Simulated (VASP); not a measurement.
# W (Cm) in VASP: single point with PBEsol

Aim: the single point of W with PBEsol.

Everything below comes from runs of VASP 6.6.1. Logs are shortened: lines on timing, memory, paths and dates and some standing lists are left out, and cuts for length are marked.

### 1 The cell of the first run

The typed cell holds 7 atoms: a = 5.481 Å, b = 5.481 Å, c = 5.481 Å, α = 109.47°, β = 109.47°, γ = 109.47°.

### 2 Single point, PBEsol

INCAR reads:

```
SYSTEM = W
ALGO     = Normal         ! electronic algorithm
EDIFF    = 1E-6           ! SCF threshold, eV
ENCUT    = 400            ! plane-wave cutoff, eV
GGA      = PS             ! functional
GGA_COMPAT= .FALSE.      
ISIF     = 2              ! what is computed and relaxed
ISMEAR   = -1             ! smearing method
LASPH    = .TRUE.         ! aspherical terms in the spheres
LCHARG   = .TRUE.         ! write CHGCAR
LELF     = .TRUE.         ! ELF
LREAL    = .FALSE.        ! projectors in reciprocal space
LVHAR    = .TRUE.       
LWAVE    = .FALSE.        ! write WAVECAR
NBANDS   = 58             ! bands
NELM     = 120            ! most SCF steps
PREC     = Accurate       ! precision mode
SIGMA    = 0.1            ! smearing width, eV
```

KPOINTS reads:

```
k-points
0
G
  2 2 2
  0 0 0
```

POSCAR reads:

```
W
1.0
   -3.1646900000      3.1646900000      3.1646900000
    3.1646900000     -3.1646900000      3.1646900000
    3.1646900000      3.1646900000     -3.1646900000
W
7
Direct
   -0.0000990618     -0.0000990618      0.2499666634
    0.0212518446      0.5085804613      0.0111511712
   -0.0211474110      0.4913170010      0.4888102784
    0.5085804613      0.0212518446      0.0111511712
    0.4913170010     -0.0211474110      0.4888102784
    0.4642868654      0.4642868654     -0.0384198768
    0.5358101425      0.5358101425      0.5385301562
```

Potentials or basis: VASP PAW PBE potentials, release 64 (W_sv).

On the command line:

```sh
> cat potpaw_PBE.64/W_sv/POTCAR > POTCAR
> mpirun -np 1 vasp_std > vasp.out
```

OUTCAR:

```text
SYSTEM = W
   EDIFF = 1E-6
   ENCUT = 400
   GGA = PS
   ISIF = 2
   ISMEAR = -1
   LASPH = .TRUE.
   LREAL = .FALSE.
   NELM = 120
   PREC = Accurate

 ion  position               nearest neighbor table
   1  1.000  1.000  0.250-   3 2.63   5 2.63   4 2.63   2 2.63   6 2.79   7 2.80   7 3.26   6 3.26
                             5 3.44   3 3.44   2 3.44   4 3.44
   2  0.021  0.509  0.011-   5 2.59   6 2.61   1 2.63   3 2.73   3 2.76   5 2.89   6 2.89   7 3.12
                             4 3.17   4 3.17   7 3.21   1 3.44
   3  0.979  0.491  0.489-   4 2.59   7 2.61   1 2.63   2 2.73   2 2.76   4 2.89   7 2.89   6 3.12
                             5 3.17   5 3.17   6 3.21   1 3.44
   4  0.509  0.021  0.011-   3 2.59   6 2.61   1 2.63   5 2.73   5 2.76   3 2.89   6 2.89   7 3.12
                             2 3.17   2 3.17   7 3.21   1 3.44
   5  0.491  0.979  0.489-   2 2.59   7 2.61   1 2.63   4 2.73   4 2.76   2 2.89   7 2.89   6 3.12
                             3 3.17   3 3.17   6 3.21   1 3.44
   6  0.464  0.464  0.962-   7 2.61   4 2.61   2 2.61   1 2.79   4 2.89   2 2.89   7 2.92   5 3.12
                             3 3.12   5 3.21   3 3.21   1 3.26
   7  0.536  0.536  0.539-   6 2.61   5 2.61   3 2.61   1 2.80   3 2.89   5 2.89   6 2.92   2 3.12
                             4 3.12   2 3.21   4 3.21   1 3.26

  LATTYP: Found a body centered cubic cell.
 ALAT       =     6.3293800000

  Lattice vectors:

 A1 = (  -3.1646900000,   3.1646900000,   3.1646900000)
 A2 = (   3.1646900000,  -3.1646900000,   3.1646900000)
 A3 = (   3.1646900000,   3.1646900000,  -3.1646900000)

Analysis of symmetry for initial positions (statically):
=====================================================================
 Subroutine PRICEL returns:
 Original cell was already a primitive cell.

 Routine SETGRP: Setting up the symmetry group for a
 body centered cubic supercell.

 Subroutine GETGRP returns: Found  2 space group operations
 (whereof  2 operations were pure point group operations)
 out of a pool of 48 trial point group operations.

The static configuration has the point symmetry C_1h.

Analysis of symmetry for dynamics (positions and initial velocities):
=====================================================================
 Subroutine PRICEL returns:
 Original cell was already a primitive cell.

 Routine SETGRP: Setting up the symmetry group for a
 body centered cubic supercell.

 Subroutine GETGRP returns: Found  2 space group operations
 (whereof  2 operations were pure point group operations)
 out of a pool of 48 trial point group operations.

The dynamic configuration has the point symmetry C_1h.

 Subroutine INISYM returns: Found  2 space group operations
 (whereof  2 operations are pure point group operations),
 and found     1 'primitive' translations

----------------------------------------------------------------------------------------

                                     Primitive cell

  volume of cell :     126.7808

  direct lattice vectors                    reciprocal lattice vectors
    -3.164690000  3.164690000  3.164690000     0.000000000  0.157993358  0.157993358
     3.164690000 -3.164690000  3.164690000     0.157993358  0.000000000  0.157993358
     3.164690000  3.164690000 -3.164690000     0.157993358  0.157993358  0.000000000

  length of vectors
     5.481403870  5.481403870  5.481403870     0.223436350  0.223436350  0.223436350

  position of ions in fractional coordinates (direct lattice)
     0.999900938  0.999900938  0.249966663
     0.021251845  0.508580461  0.011151171
     0.978852589  0.491317001  0.488810278
     0.508580461  0.021251845  0.011151171
     0.491317001  0.978852589  0.488810278
     0.464286865  0.464286865  0.961580123
     0.535810142  0.535810142  0.538530156

  ion indices of the primitive-cell ions
   primitive index   ion index
                 1           1
                 2           2
                 3           3
                 4           4
                 5           5
                 6           6
                 7           7

----------------------------------------------------------------------------------------

 KPOINTS: k-points

Automatic generation of k-mesh.
 Grid dimensions read from file:
 generate k-points for:    2    2    2

 Generating k-lattice:

  Cartesian coordinates                     Fractional coordinates (reciprocal lattice)
     0.000000000  0.078996679  0.078996679     0.500000000  0.000000000  0.000000000
     0.078996679  0.000000000  0.078996679     0.000000000  0.500000000  0.000000000
     0.078996679  0.078996679  0.000000000     0.000000000  0.000000000  0.500000000

  Length of vectors
     0.111718175  0.111718175  0.111718175

  Shift w.r.t. Gamma in fractional coordinates (k-lattice)
     0.000000000  0.000000000  0.000000000

 Subroutine IBZKPT returns following result:
 ===========================================

 Found      6 irreducible k-points:

 Following reciprocal coordinates:
            Coordinates               Weight
  0.000000  0.000000  0.000000      1.000000
  0.500000  0.000000  0.000000      2.000000
  0.000000  0.000000  0.500000      1.000000
  0.500000  0.000000  0.500000      2.000000
  0.500000  0.500000  0.000000      1.000000
  0.500000  0.500000  0.500000      1.000000
   k-points           NKPTS =      6   k-points in BZ     NKDIM =      6   number of bands    NBANDS=     58
   number of dos      NEDOS =    301   number of ions     NIONS =      7
   total plane-waves  NPLWV =  46656
   dimension x,y,z NGX =    36 NGY =   36 NGZ =   36
   dimension x,y,z NGXF=    72 NGYF=   72 NGZF=   72
   ions per type =               7
   NGX,Y,Z   is equivalent  to a cutoff of  10.92, 10.92, 10.92 a.u.
   NGXF,Y,Z  is equivalent  to a cutoff of  21.84, 21.84, 21.84 a.u.
 SYSTEM =  W
   PREC   = accura    normal or accurate (medium, high low for compatibility)
   ISTART =      0    job   : 0-new  1-cont  2-samecut
   ICHARG =      2    charge: 1-file 2-atom 10-const
   ISPIN  =      1    spin polarized calculation?
   LNONCOLLINEAR =      F non collinear calculations
   LSORBIT =      F    spin-orbit coupling
   LASPH  =      T    aspherical Exc in radial PAW
   ENCUT  =  400.0 eV  29.40 Ry    5.42 a.u.   8.94  8.94  8.94*2*pi/ulx,y,z
   NELM   =    120;   NELMIN=  2; NELMDL= -5     # of ELM steps
   EDIFF  = 0.1E-05   stopping-criterion for ELM
   LREAL  =      F    real-space projection
   EDIFFG = 0.1E-04   stopping-criterion for IOM
   NSW    =      0    number of steps for IOM
   IBRION =     -1    ionic relax: 0-MD 1-quasi-New 2-CG
   NFREE  =      0    steps in history (QN), initial steepest desc. (CG)
   ISIF   =      2    stress and relaxation
   ISYM   =      2    0-nonsym 1-usesym 2-fastsym
   POTIM  = 0.5000    time-step for ionic-motion
   TEBEG  =    0.0;   TEEND  =   0.0 temperature during run
   PSTRESS=    0.0 pullay stress
   NELECT =      98.0000    total number of electrons
   NUPDOWN=      -1.0000    fix difference up-down
   EMIN   =  10.00;   EMAX   =-10.00  energy-range for DOS
   EFERMI =   0.00;   METHOD = LEGACY
   ISMEAR =    -1;   SIGMA  =   0.10  broadening in eV -4-tet -1-fermi 0-gaus
   EFERMI_NEDOS =   21; number of points for ismear=-14 and -15
   IALGO  =     38    algorithm
   IMIX   =      4    mixing-type and parameters
     AMIX     =   0.40;   BMIX     =  1.00
     AMIX_MAG =   1.60;   BMIX_MAG =  1.00
  volume/ion in A,a.u.               =      18.11       122.22
  Fermi-wavevector in a.u.,A,eV,Ry     =   1.502447  2.839212 30.713050  2.257345
  Thomas-Fermi vector in A             =   2.613686
   LORBIT       =      0    0 simple, 1 ext, 2 COOP (PROOUT), +10 PAW based schemes
   GGA     = PS    functional components
   LHFCALC =     F    Hartree Fock is set to
   AEXX    =    0.0000 exact exchange contribution
   IVDW    =     0    specifies the selected vdW correction
   LEPSILON=     F    determine dielectric tensor
   LRPA    =     F    only Hartree local field effects (RPA)
 non-spin polarized calculation
  energy-cutoff  :      400.00
  volume of cell :      126.78
 maximum number of plane-waves:      2318
 NGX is ok and might be reduce to    36

 number of electron      98.0000003 magnetization

 Free energy of the ion-electron system (eV)
  ---------------------------------------------------
  ext. energy  EPLUGINS =         0.00000000
  ---------------------------------------------------
  free energy    TOTEN  =       -91.38038369 eV

  energy without entropy =      -91.19093230  energy(sigma->0) =      -91.28565799

 E-fermi :   9.1022     XC(G=0): -12.8619

 val. band max:        9.0784867367   @ k =   0.0000   0.0000   0.0000
 cond. band min:       9.1380667185   @ k =   0.5000   0.5000   0.0000
 fundamental gap:      0.0595799817
 Fermi energy:         9.1021567661

 k-point     1 :       0.0000    0.0000    0.0000
  band No.  band energies     occupation
      1     -64.8632      2.00000
      2     -64.6641      2.00000
      3     -64.5877      2.00000
      4     -64.5717      2.00000
      5     -64.5548      2.00000
      6     -64.5409      2.00000
[... 50 lines left out ...]
     57      12.3834      0.00000
     58      12.5287      0.00000

 k-point     2 :       0.5000    0.0000    0.0000
  band No.  band energies     occupation
      1     -64.8583      2.00000
      2     -64.6427      2.00000
      3     -64.6139      2.00000
      4     -64.5625      2.00000
      5     -64.5506      2.00000
      6     -64.5413      2.00000
[... 50 lines left out ...]
     57      11.4151      0.00000
     58      11.4443      0.00000

 k-point     3 :       0.0000    0.0000    0.5000
  band No.  band energies     occupation
      1     -64.8598      2.00000
      2     -64.6190      2.00000
      3     -64.6086      2.00000
      4     -64.5994      2.00000
      5     -64.5598      2.00000
      6     -64.5103      2.00000
[... 50 lines left out ...]
     57      11.4857      0.00000
     58      11.5642      0.00000

 k-point     4 :       0.5000    0.0000    0.5000
  band No.  band energies     occupation
      1     -64.8595      2.00000
      2     -64.6337      2.00000
      3     -64.6131      2.00000
      4     -64.5832      2.00000
      5     -64.5480      2.00000
      6     -64.5147      2.00000
[... 50 lines left out ...]
     57      11.4685      0.00000
     58      11.6226      0.00000

 k-point     5 :       0.5000    0.5000    0.0000
  band No.  band energies     occupation
      1     -64.8573      2.00000
      2     -64.6533      2.00000
      3     -64.6016      2.00000
      4     -64.5811      2.00000
      5     -64.5440      2.00000
      6     -64.5233      2.00000
[... 50 lines left out ...]
     57      11.4420      0.00000
     58      11.7984      0.00000

 k-point     6 :       0.5000    0.5000    0.5000
  band No.  band energies     occupation
      1     -64.8572      2.00000
      2     -64.6120      2.00000
      3     -64.6043      2.00000
      4     -64.5773      2.00000
      5     -64.5649      2.00000
      6     -64.5366      2.00000
[... 50 lines left out ...]
     57      10.7165      0.00000
     58      11.2438      0.00000

------------------------ aborting loop because EDIFF is reached ----------------------------------------

  FORCE on cell =-STRESS in cart. coord.  units (eV):
  Direction    XX          YY          ZZ          XY          YZ          ZX
  --------------------------------------------------------------------------------------
  -------------------------------------------------------------------------------------
  Total       -4.6576416     -4.6576416    -10.6720542     -1.5205373      0.7945324      0.7945319
  in kB      -58.8603900    -58.8603900   -134.8668107    -19.2156091     10.0408088     10.0408015
  external PRESSURE =     -84.1958635 kB  Pullay stress =       0.0000000 kB

 VOLUME and BASIS-vectors are now :
 -----------------------------------------------------------------------------
  energy-cutoff  :      400.00
  volume of cell :      126.78
      direct lattice vectors                 reciprocal lattice vectors
    -3.164690000  3.164690000  3.164690000     0.000000000  0.157993358  0.157993358
     3.164690000 -3.164690000  3.164690000     0.157993358  0.000000000  0.157993358
     3.164690000  3.164690000 -3.164690000     0.157993358  0.157993358  0.000000000

 POSITION                                       TOTAL-FORCE (eV/Angst)
 -----------------------------------------------------------------------------------
      0.79107      0.79107      5.53769         0.002949      0.002949     -0.001068
      1.57753     -1.50695      1.64147        -0.017228     -0.006926     -0.032562
      0.00403      3.08983      3.10570         0.014272      0.007234      0.031065
     -1.50695      1.57753      1.64147        -0.006926     -0.017228     -0.032562
      3.08983      0.00403      3.10570         0.007234      0.014272      0.031065
      3.04310      3.04310     -0.10445        -0.015628     -0.015628     -0.001120
      1.70428      1.70428      1.68706         0.015327      0.015327      0.005182
 -----------------------------------------------------------------------------------
    total drift:                                0.000285      0.000285     -0.000260

  FREE ENERGIE OF THE ION-ELECTRON SYSTEM (eV)
  ---------------------------------------------------
  free  energy   TOTEN  =       -91.3803836909 eV

  energy  without entropy=      -91.1909322986  energy(sigma->0) =      -91.28565799
```

Run time: 50 s. Hardware: 1 thread of Intel Xeon 8481C, shared host; peak memory 0.2 GiB.

What came out:

- Free energy: -91.3804 eV
- Pressure: -8.4 GPa
- Largest force: 0.037 eV/Å
- Band gap on the k mesh: zero (bands 49 and 50 overlap by 1.34 eV)

Forces on the atoms (eV/Å):
```
W    0.003  0.003 -0.001
W   -0.017 -0.007 -0.033
W    0.014  0.007  0.031
W   -0.007 -0.017 -0.033
W    0.007  0.014  0.031
W   -0.016 -0.016 -0.001
W    0.015  0.015  0.005
```

Stress tensor (GPa, compression positive):
```
 -5.89  -1.92   1.00
 -1.92  -5.89   1.00
  1.00   1.00 -13.49
```

Caveat: the k points lie up to 0.70 Å⁻¹ apart, too coarse for converged energies and pressures of a metal; the PAW data sets were made with another functional, which shifts forces and pressure a little; spin-orbit coupling is left out, which moves the levels of the heavy elements.

The gap in the log of VASP goes by the Fermi energy; the results here count the filled bands.